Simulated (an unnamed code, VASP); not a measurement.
PtSe2 in VASP and in the unnamed code

```xyz
3
Lattice="3.7768 0.0000 0.0000 -1.8884 3.2708 0.0000 0.0000 0.0000 30.0621" Properties=species:S:1:pos:R:3 pbc="T T T"
Pt    0.0000    0.0000    9.0000
Se    0.0000    2.1806   10.2794
Se    1.8884    1.0903    7.7206
```

Change from the starting cell: hydrostatic strain +2.0%.

Alike in both runs: task single point; functional PBE; k mesh 12 × 12 × 1; occupations fermi-dirac, width 0.02 eV; no spin polarisation.

```csv
,VASP,unnamed code
version,VASP 6.6.1,unnamed code
potentials or method,"VASP PAW PBE potentials, release 64 (Pt, Se)","plane waves, PAW"
plane-wave cutoff (eV),520,420
valence electrons in the cell,22,50
```

The unnamed code gave:

- gap on the k mesh at the Fermi level (eV): 1.36
- rms of the force components (eV/Å): 0.068

Estimate VASP's values.

gap on the k mesh at the Fermi level (eV): 1.35; rms of the force components (eV/Å): 0.067.

Atom by atom the forces differ by 0.001 eV/Å (rms over components). The functional is the same, so the differences come from potentials, cutoffs and numerics. VASP's potentials hold 22 valence electrons a cell and the unnamed code's 50, so a difference there can come from the potentials and not from the codes. The unnamed code's warnings: xc potential rough in thin density.

Neither program's run includes spin-orbit coupling.

How long it took:

|  | VASP | unnamed code |
| --- | --- | --- |
| wall time | not given | 5.8 s |
| run on | 1 core | 2 threads |
| processor | AMD EPYC 9R45 (Zen 5) | AMD EPYC 7R13 (Zen 3) |
| launch command | `mpirun -np 1 vasp_std > vasp.out` | `dft run input.yaml --threads 2 --pin off --max-ram 20275MiB --backend cpu --events-out ev --progress --plain --runs-dir out` |

Each time is that of a single run on a shared host, so it is rough. A run may also have computed things that aren't shown. The unnamed code was a development build. These times show the scale of the cost.
